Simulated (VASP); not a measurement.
Wanted: the native input for a VASP 6.6.1 run.

| Quantity | Value |
| --- | --- |
| Task | single point |
| Functional | PBEsol |
| Potentials or basis | VASP PAW PBE potentials, release 64 (Ti_sv, Co) |
| Cutoff | 520 eV |
| k mesh | 16 × 16 × 16 |
| Occupations | gaussian, width 0.1 eV |
| Spin | collinear spin, ferromagnetic start |
| Starting moments | [0.0, 0.75] μB |
| Dipole correction | no |
| Further INCAR settings | ALGO = Normal; EDIFF = 1e-06; NBANDS = 22 |

The structure of TiCo lies in POSCAR:

```
TiCo
1.0
    2.6822123571      0.0000000000      0.0000000000
    0.0000000000      2.6822123571      0.0000000000
    0.0000000000      0.0000000000      2.6822123571
Ti Co
1 1
Direct
    0.0000000000      0.0000000000      0.0000000000
    0.5000000000      0.5000000000      0.5000000000
```

One way to write it, as run:

INCAR

```
SYSTEM = TiCo
  PREC = Accurate
  ENCUT = 520
  EDIFF = 1E-6
  ISMEAR = 0
  SIGMA = 0.1
  LREAL = .FALSE.
  LASPH = .TRUE.
  NELM = 150
  ALGO = Normal
  ISIF = 2
  LWAVE = .FALSE.
  LCHARG = .FALSE.
  ISPIN = 2
  MAGMOM = 0 0.75
  LORBIT = 11
  LMAXMIX = 4
  GGA = PS
  NBANDS = 22
```

KPOINTS

```
Automatic mesh
0
G
  16 16 16
  0 0 0
```

Potentials or basis: VASP PAW PBE potentials, release 64 (Ti_sv, Co).

Command:

```sh
$ cat potpaw_PBE.64/Ti_sv/POTCAR potpaw_PBE.64/Co/POTCAR > POTCAR
$ mpirun -np 1 vasp_std > vasp.out
```

Results of the run:

```json
{
 "Pressure": "88.6 GPa",
 "Net moment": "0.00 μB per cell",
 "Valence electrons inside the program's atomic spheres": "Ti 10.94; Co 8.97"
}
```

Caveat: the cell stands under pressure; the moments typed at the start vanished in this run; the PAW data sets were made with another functional, which shifts forces and pressure a little.

Run time: 61 s on 1 thread of Intel(R) Xeon(R) 6975P-C (Granite Rapids) (shared host), peak memory 0.22 GiB.
